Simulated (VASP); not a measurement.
# ZnSe in VASP: notebook

The runs below take ZnSe through single point, relaxation of the atoms, with PBE+D3(BJ), r2SCAN.

Everything below comes from runs of VASP 6.6.1. Logs are shortened: lines on timing, memory, paths and dates and some standing lists are left out, and cuts for length are marked.

### Step 1. The cell of the first run

The cell holds a slab with vacuum, 2 atoms: a = 3.902 Å, b = 3.902 Å, c = 28.000 Å, α = 90.00°, β = 90.00°, γ = 120.00°.

### Step 2. Single point, PBE+D3(BJ) (biaxial strain -0.040, then relaxed in part)

File INCAR:

```
SYSTEM = ZnSe
PREC = Accurate ; ENCUT = 400
EDIFF = 1E-6 ; ISMEAR = 0
SIGMA = 0.02 ; LREAL = .False.
LASPH = .True. ; NELM = 120
ALGO = Normal ; ISIF = 2
LWAVE = .False. ; LCHARG = .False.
LDIPOL = .True. ; IDIPOL = 3
DIPOL = 0.5 0.5 0.500 ; GGA = PE
IVDW = 12 ; NBANDS = 16
GGA_COMPAT = .False. ; NELMDL = -8
```

File KPOINTS:

```
Automatic mesh
0
Gamma
  9 9 1
  0 0 0
```

File POSCAR:

```
ZnSe
1.0
    3.9023017405      0.0000000000      0.0000000000
   -1.9511508703      3.3794924405      0.0000000000
    0.0000000000      0.0000000000     28.0000000000
Zn Se
1 1
Direct
    0.3333333333      0.6666666667      0.5094101010
    0.6666666667      0.3333333333      0.4905898990
```

Potentials or basis: VASP PAW PBE potentials, release 64 (Zn, Se).

Command:

```bash
$ cat potpaw_PBE.64/Zn/POTCAR potpaw_PBE.64/Se/POTCAR > POTCAR
$ mpirun -np 1 vasp_std > vasp.out
```

OUTCAR:

```text
SYSTEM = ZnSe
   PREC = Accurate
   ENCUT = 400
   EDIFF = 1E-6
   ISMEAR = 0
   LREAL = .False.
   LASPH = .True.
   NELM = 120
   ISIF = 2
   GGA = PE
   IVDW = 12
   NELMDL = -8
 IVDW          = 12

 ion  position               nearest neighbor table
   1  0.333  0.667  0.509-   2 2.31   2 2.31   2 2.31
   2  0.667  0.333  0.491-   1 2.31   1 2.31   1 2.31

  LATTYP: Found a hexagonal cell.
 ALAT       =     3.9023017405
 C/A-ratio  =     7.1752524182

  Lattice vectors:

 A1 = (   3.9023017405,   0.0000000000,   0.0000000000)
 A2 = (  -1.9511508703,   3.3794924405,   0.0000000000)
 A3 = (   0.0000000000,   0.0000000000,  28.0000000000)

Analysis of symmetry for initial positions (statically):
=====================================================================
 Subroutine PRICEL returns:
 Original cell was already a primitive cell.

 Routine SETGRP: Setting up the symmetry group for a
 hexagonal supercell.

 Subroutine GETGRP returns: Found  6 space group operations
 (whereof  6 operations were pure point group operations)
 out of a pool of 24 trial point group operations.

The static configuration has the point symmetry C_3v.

Analysis of symmetry for dynamics (positions and initial velocities):
=====================================================================
 Subroutine PRICEL returns:
 Original cell was already a primitive cell.

 Routine SETGRP: Setting up the symmetry group for a
 hexagonal supercell.

 Subroutine GETGRP returns: Found  6 space group operations
 (whereof  6 operations were pure point group operations)
 out of a pool of 24 trial point group operations.

The dynamic configuration has the point symmetry C_3v.

 Subroutine INISYM returns: Found  6 space group operations
 (whereof  6 operations are pure point group operations),
 and found     1 'primitive' translations

----------------------------------------------------------------------------------------

                                     Primitive cell

  volume of cell :     369.2584

  direct lattice vectors                    reciprocal lattice vectors
     3.902301741  0.000000000  0.000000000     0.256259015  0.147951211  0.000000000
    -1.951150870  3.379492440  0.000000000     0.000000000  0.295902423  0.000000000
     0.000000000  0.000000000 28.000000000     0.000000000  0.000000000  0.035714286

  length of vectors
     3.902301741  3.902301741 28.000000000     0.295902423  0.295902423  0.035714286

  position of ions in fractional coordinates (direct lattice)
     0.333333333  0.666666667  0.509410101
     0.666666667  0.333333333  0.490589899

  ion indices of the primitive-cell ions
   primitive index   ion index
                 1           1
                 2           2

----------------------------------------------------------------------------------------

 KPOINTS: Automatic mesh

Automatic generation of k-mesh.
 Grid dimensions read from file:
 generate k-points for:    9    9    1

 Generating k-lattice:

  Cartesian coordinates                     Fractional coordinates (reciprocal lattice)
     0.028473224  0.016439023  0.000000000     0.111111111  0.000000000  0.000000000
     0.000000000  0.032878047  0.000000000     0.000000000  0.111111111  0.000000000
     0.000000000  0.000000000  0.035714286     0.000000000  0.000000000  1.000000000

  Length of vectors
     0.032878047  0.032878047  0.035714286

  Shift w.r.t. Gamma in fractional coordinates (k-lattice)
     0.000000000  0.000000000  0.000000000

 Subroutine IBZKPT returns following result:
 ===========================================

 Found     12 irreducible k-points:

 Following reciprocal coordinates:
            Coordinates               Weight
  0.000000  0.000000  0.000000      1.000000
  0.111111  0.000000  0.000000      6.000000
  0.222222  0.000000  0.000000      6.000000
  0.333333  0.000000  0.000000      6.000000
  0.444444  0.000000  0.000000      6.000000
  0.111111  0.111111  0.000000      6.000000
  0.222222  0.111111  0.000000     12.000000
  0.333333  0.111111  0.000000     12.000000
  0.444444  0.111111  0.000000      6.000000
  0.222222  0.222222  0.000000      6.000000
  0.333333  0.222222  0.000000     12.000000
  0.333333  0.333333  0.000000      2.000000
   k-points           NKPTS =     12   k-points in BZ     NKDIM =     12   number of bands    NBANDS=     16
   number of dos      NEDOS =    301   number of ions     NIONS =      2
   total plane-waves  NPLWV = 150528
   dimension x,y,z NGX =    28 NGY =   28 NGZ =  192
   dimension x,y,z NGXF=    56 NGYF=   56 NGZF=  384
   ions per type =               1   1
   NGX,Y,Z   is equivalent  to a cutoff of  11.93, 11.93, 11.40 a.u.
   NGXF,Y,Z  is equivalent  to a cutoff of  23.86, 23.86, 22.80 a.u.
 SYSTEM =  ZnSe
   PREC   = accura    normal or accurate (medium, high low for compatibility)
   ISTART =      0    job   : 0-new  1-cont  2-samecut
   ICHARG =      2    charge: 1-file 2-atom 10-const
   ISPIN  =      1    spin polarized calculation?
   LNONCOLLINEAR =      F non collinear calculations
   LSORBIT =      F    spin-orbit coupling
   LASPH  =      T    aspherical Exc in radial PAW
   ENCUT  =  400.0 eV  29.40 Ry    5.42 a.u.   6.36  6.36 45.66*2*pi/ulx,y,z
   NELM   =    120;   NELMIN=  2; NELMDL= -8     # of ELM steps
   EDIFF  = 0.1E-05   stopping-criterion for ELM
   LREAL  =      F    real-space projection
   EDIFFG = 0.1E-04   stopping-criterion for IOM
   NSW    =      0    number of steps for IOM
   IBRION =     -1    ionic relax: 0-MD 1-quasi-New 2-CG
   NFREE  =      0    steps in history (QN), initial steepest desc. (CG)
   ISIF   =      2    stress and relaxation
   ISYM   =      2    0-nonsym 1-usesym 2-fastsym
   POTIM  = 0.5000    time-step for ionic-motion
   TEBEG  =    0.0;   TEEND  =   0.0 temperature during run
   PSTRESS=    0.0 pullay stress
   NELECT =      18.0000    total number of electrons
   NUPDOWN=      -1.0000    fix difference up-down
   EMIN   =  10.00;   EMAX   =-10.00  energy-range for DOS
   EFERMI =   0.00;   METHOD = LEGACY
   ISMEAR =     0;   SIGMA  =   0.02  broadening in eV -4-tet -1-fermi 0-gaus
   EFERMI_NEDOS =   21; number of points for ismear=-14 and -15
   IALGO  =     38    algorithm
   IMIX   =      4    mixing-type and parameters
     AMIX     =   0.40;   BMIX     =  1.00
     AMIX_MAG =   1.60;   BMIX_MAG =  1.00
  volume/ion in A,a.u.               =     184.63      1245.94
  Fermi-wavevector in a.u.,A,eV,Ry     =   0.598029  1.130111  4.865969  0.357639
  Thomas-Fermi vector in A             =   1.648979
   LORBIT       =      0    0 simple, 1 ext, 2 COOP (PROOUT), +10 PAW based schemes
   GGA     = PE    functional components
   LHFCALC =     F    Hartree Fock is set to
   AEXX    =    0.0000 exact exchange contribution
   IVDW    =    12    specifies the selected vdW correction
   LEPSILON=     F    determine dielectric tensor
   LRPA    =     F    only Hartree local field effects (RPA)
 non-spin polarized calculation
 Gauss-broadening in eV      SIGMA  =   0.02
  energy-cutoff  :      400.00
  volume of cell :      369.26
 maximum number of plane-waves:      6747
 NGX is ok and might be reduce to    28
   NGX = 13   NGY = 13   NGZ = 91

 dipolmoment           0.000000      0.000000      0.000003 electrons x Angstroem

 number of electron      18.0000004 magnetization

 dipolmoment           0.000000      0.000000     -0.081905 electrons x Angstroem

 Free energy of the ion-electron system (eV)
  ---------------------------------------------------
  ext. energy  EPLUGINS =         0.00000000
  ---------------------------------------------------
  free energy    TOTEN  =        -5.42414526 eV

  energy without entropy =       -5.42414526  energy(sigma->0) =       -5.42414526

 E-fermi :  -4.3660     XC(G=0):  -1.5679

 val. band max:       -4.5116510675   @ k =   0.0000   0.0000   0.0000
 cond. band min:      -2.2901173850   @ k =   0.0000   0.0000   0.0000
 fundamental gap:      2.2215336825
 Fermi energy:        -4.3660092570

 k-point     1 :       0.0000    0.0000    0.0000
  band No.  band energies     occupation
      1     -17.3316      2.00000
      2     -11.2060      2.00000
      3     -11.2060      2.00000
      4     -10.7347      2.00000
      5     -10.7309      2.00000
      6     -10.7309      2.00000
[... 8 lines left out ...]
     15       1.5760      0.00000
     16       2.1122      0.00000

 k-point     2 :       0.1111    0.0000    0.0000
  band No.  band energies     occupation
      1     -17.2575      2.00000
      2     -11.2059      2.00000
      3     -11.1794      2.00000
      4     -10.7651      2.00000
      5     -10.7312      2.00000
      6     -10.7016      2.00000
[... 8 lines left out ...]
     15       1.7280      0.00000
     16       1.9445      0.00000

 k-point     3 :       0.2222    0.0000    0.0000
  band No.  band energies     occupation
      1     -17.0595      2.00000
      2     -11.1885      2.00000
      3     -11.1104      2.00000
      4     -10.7984      2.00000
      5     -10.7303      2.00000
      6     -10.6661      2.00000
[... 8 lines left out ...]
     15       2.1134      0.00000
     16       2.3303      0.00000

 k-point     4 :       0.3333    0.0000    0.0000
  band No.  band energies     occupation
      1     -16.8126      2.00000
      2     -11.1250      2.00000
      3     -11.0305      2.00000
      4     -10.8156      2.00000
      5     -10.7234      2.00000
      6     -10.6189      2.00000
[... 8 lines left out ...]
     15       2.8554      0.00000
     16       3.0360      0.00000
[... 96 lines left out ...]
 k-point    10 :       0.2222    0.2222    0.0000
  band No.  band energies     occupation
      1     -16.6994      2.00000
      2     -11.0723      2.00000
      3     -10.9898      2.00000
      4     -10.8280      2.00000
      5     -10.7281      2.00000
      6     -10.5664      2.00000
[... 8 lines left out ...]
     15       2.8732      0.00000
     16       3.2883      0.00000

 k-point    11 :       0.3333    0.2222    0.0000
  band No.  band energies     occupation
      1     -16.5625      2.00000
      2     -10.9883      2.00000
      3     -10.9551      2.00000
      4     -10.8203      2.00000
      5     -10.7412      2.00000
      6     -10.4441      2.00000
[... 8 lines left out ...]
     15       3.8348      0.00000
     16       4.0085      0.00000

 k-point    12 :       0.3333    0.3333    0.0000
  band No.  band energies     occupation
      1     -16.5151      2.00000
      2     -10.9517      2.00000
      3     -10.9338      2.00000
      4     -10.8241      2.00000
      5     -10.7632      2.00000
      6     -10.3677      2.00000
[... 8 lines left out ...]
     15       4.3165      0.00000
     16       4.7015      0.00000

------------------------ aborting loop because EDIFF is reached ----------------------------------------

 vacuum level on the upper side and lower side of the slab       (xc-potential included)        -0.557         0.544

 Edisp (eV)   -0.29830

 E8    (eV) :    -0.1341

  FORCE on cell =-STRESS in cart. coord.  units (eV):
  Direction    XX          YY          ZZ          XY          YZ          ZX
  --------------------------------------------------------------------------------------
  -------------------------------------------------------------------------------------
  Total       2.16246     2.16246    -0.05069    -0.00000     0.00000    -0.00000
  in kB       9.38269     9.38269    -0.21996    -0.00000     0.00000    -0.00000
  external pressure =        6.18 kB  Pullay stress =        0.00 kB

 VOLUME and BASIS-vectors are now :
 -----------------------------------------------------------------------------
  energy-cutoff  :      400.00
  volume of cell :      369.26
      direct lattice vectors                 reciprocal lattice vectors
     3.902301741  0.000000000  0.000000000     0.256259015  0.147951211  0.000000000
    -1.951150870  3.379492440  0.000000000     0.000000000  0.295902423  0.000000000
     0.000000000  0.000000000 28.000000000     0.000000000  0.000000000  0.035714286

 POSITION                                       TOTAL-FORCE (eV/Angst)
 -----------------------------------------------------------------------------------
     -0.00000      2.25299     14.26348        -0.000000      0.000000      0.018887
      1.95115      1.12650     13.73652         0.000000     -0.000000     -0.018887
 -----------------------------------------------------------------------------------
    total drift:                                0.000002     -0.000002      0.000060

  FREE ENERGIE OF THE ION-ELECTRON SYSTEM (eV)
  ---------------------------------------------------
  free  energy   TOTEN  =        -5.7224465692 eV

  energy  without entropy=       -5.7224465692  energy(sigma->0) =       -5.72244657

 vacuum level on the upper side and lower side of the slab         0.263         1.387
```

Run time: 2.5 min. Hardware: 1 thread of Intel Xeon 8259CL, shared host; peak memory 0.39 GiB.

What came out:

```yaml
Free_energy: -5.7224 eV
Largest_force: 0.019 eV/Å
Band_gap_on_the_k_mesh: 2.22 eV
Dispersion_energy_per_atom: -0.149 eV
```

Forces in eV/Å, atoms in the order of the input:
```
Zn   0.000  0.000  0.019
Se   0.000  0.000 -0.019
```

Levels at points of the mesh, in eV from the valence-band top:
```csv
k point,band 5,band 6,band 7,band 8,band 9,band 10,band 11,band 12,band 13,band 14
"(0.00, 0.00, 0.00)",-6.22,-6.22,-2.31,0.00,0.00,2.22,4.12,4.94,5.45,5.70
```

Caveat: the cell differs from its parent crystal (biaxial strain -0.040, then relaxed in part).

### Step 3. Single point, PBE+D3(BJ) (biaxial strain -0.020, then relaxed in part)

File INCAR:

```
SYSTEM = ZnSe
PREC = Accurate ; ENCUT = 400
EDIFF = 1E-6 ; ISMEAR = 0
SIGMA = 0.02 ; LREAL = .FALSE.
LASPH = .TRUE. ; NELM = 120
ALGO = Normal ; ISIF = 2
LWAVE = .FALSE. ; LCHARG = .FALSE.
LDIPOL = .TRUE. ; IDIPOL = 3
DIPOL = 0.5 0.5 0.500 ; GGA = PE
IVDW = 12 ; NBANDS = 16
GGA_COMPAT = .FALSE. ; NELMDL = -8
```

File KPOINTS:

```
regular mesh
0
G
  9 9 1
  0 0 0
```

File POSCAR:

```
ZnSe
1.0
    3.9835996935      0.0000000000      0.0000000000
   -1.9917998468      3.4498985331      0.0000000000
    0.0000000000      0.0000000000     28.0000000000
Zn Se
1 1
Direct
    0.3333333333      0.6666666667      0.5071061573
    0.6666666667      0.3333333333      0.4928938427
```

Potentials or basis: VASP PAW PBE potentials, release 64 (Zn, Se).

Command:

```bash
$ cat potpaw_PBE.64/Zn/POTCAR potpaw_PBE.64/Se/POTCAR > POTCAR
$ mpirun -np 1 vasp_std > vasp.out
```

Wall time 2.1 min (1 thread of Intel Xeon 8259CL, shared host); peak memory 0.39 GiB.

It converged, with:

```yaml
Free_energy: -5.7905 eV
Largest_force: 0.019 eV/Å
Band_gap_on_the_k_mesh: 2.09 eV
Dispersion_energy_per_atom: -0.142 eV
```

Forces on the atoms (eV/Å):
```
Zn   0.000  0.000  0.019
Se   0.000  0.000 -0.019
```

Levels at points of the mesh, in eV from the valence-band top:
```csv
k point,band 6,band 7,band 8,band 9,band 10,band 11,band 12,band 13
"(0.00, 0.00, 0.00)",-6.00,-1.89,0.00,0.00,2.09,4.54,5.38,5.67
```

Caveat: the cell differs from its parent crystal (biaxial strain -0.020, then relaxed in part).

### Step 4. Single point, PBE+D3(BJ)

This run uses another cell than the first one.

File INCAR:

```
ALGO = Normal
DIPOL = 0.5 0.5 0.500
EDIFF = 1E-6
ENCUT = 400
GGA = PE
GGA_COMPAT = False
IDIPOL = 3
ISIF = 2
ISMEAR = 0
IVDW = 12
LASPH = True
LCHARG = False
LDIPOL = True
LREAL = False
LWAVE = False
NBANDS = 16
NELM = 120
NELMDL = -8
PREC = Accurate
SIGMA = 0.02
```

File KPOINTS:

```
k-points
0
Gamma
  9 9 1
```

File POSCAR:

```
ZnSe
1.0
    4.0648976464      0.0000000000      0.0000000000
   -2.0324488232      3.5203046256      0.0000000000
    0.0000000000      0.0000000000     28.0000000000
Zn Se
1 1
Direct
    0.3333333333      0.6666666667      0.5046207176
    0.6666666667      0.3333333333      0.4953792824
```

Command:

```bash
$ cat potpaw_PBE.64/Zn/POTCAR potpaw_PBE.64/Se/POTCAR > POTCAR
$ mpirun -np 1 vasp_std > vasp.out
```

Run time: 2.1 min. Hardware: 1 thread of Intel Xeon 8259CL, shared host; peak memory 0.4 GiB.

Results (log left out):

- Free energy: -5.8148 eV
- Largest force: 0.008 eV/Å
- Band gap on the k mesh: 1.88 eV
- Dispersion energy per atom: -0.136 eV

Forces in eV/Å, atoms in the order of the input:
```
Zn   0.000  0.000  0.008
Se   0.000  0.000 -0.008
```

Levels at points of the mesh, in eV from the valence-band top:
| k point | band 5 | band 6 | band 7 | band 8 | band 9 | band 10 | band 11 | band 12 | band 13 | band 14 |
| --- | --- | --- | --- | --- | --- | --- | --- | --- | --- | --- |
| (0.00, 0.00, 0.00) | -5.89 | -5.82 | -1.51 | 0.00 | 0.00 | 1.88 | 4.97 | 5.73 | 5.80 | 6.31 |

### Step 5. Single point, r2SCAN

This run uses another cell than the first one.

POSCAR is that of step 4.

File INCAR.step1:

```
PREC = Accurate
ENCUT = 440
ISMEAR = 0
SIGMA = 0.02
LREAL = False
LASPH = True
NELM = 120
LDIPOL = True
IDIPOL = 3
DIPOL = 0.5 0.5 0.500
NBANDS = 16
GGA = PE
ALGO = Normal
EDIFF = 1E-5
LWAVE = True
LCHARG = False
GGA_COMPAT = False
NELMDL = -8
```

File INCAR.step2:

```
PREC = Accurate
ENCUT = 440
EDIFF = 1E-6
ISMEAR = 0
SIGMA = 0.02
LREAL = False
LASPH = True
NELM = 120
ALGO = Normal
ISIF = 2
LWAVE = False
LCHARG = True
LDIPOL = True
IDIPOL = 3
DIPOL = 0.5 0.5 0.500
METAGGA = R2SCAN
LMIXTAU = True
LELF = True
LVHAR = True
LVACPOTAV = True
NBANDS = 16
ISTART = 1
GGA_COMPAT = False
```

File KPOINTS:

```
Automatic mesh
0
Gamma
  9 9 1
```

Command:

```bash
$ cat potpaw_PBE.64/Zn/POTCAR potpaw_PBE.64/Se/POTCAR > POTCAR
$ cp INCAR.step1 INCAR
$ mpirun -np 1 vasp_std > vasp.out
$ cp INCAR.step2 INCAR
$ mpirun -np 1 vasp_std > vasp.out
```

Wall time 12 min (1 thread of Intel Xeon 8259CL, shared host); peak memory 0.45 GiB.

The run converged. Its results:

| Property | Result |
| --- | --- |
| Free energy | -24.2805 eV |
| Largest force | 0.110 eV/Å |
| Band gap on the k mesh | 2.44 eV |
| Ionisation potential of the upper face | 5.82 eV |

Forces in eV/Å, atoms in the order of the input:
```
Zn   0.000  0.000 -0.110
Se   0.000  0.000  0.110
```

Levels at points of the mesh, in eV from the valence-band top:
| k point | band 7 | band 8 | band 9 | band 10 | band 11 | band 12 |
| --- | --- | --- | --- | --- | --- | --- |
| (0.00, 0.00, 0.00) | -1.55 | 0.00 | 0.00 | 2.44 | 5.50 | 6.07 |

Caveat: the PAW data sets were made with another functional, which shifts forces and pressure a little.

(Part 1 of 2 ends here.)
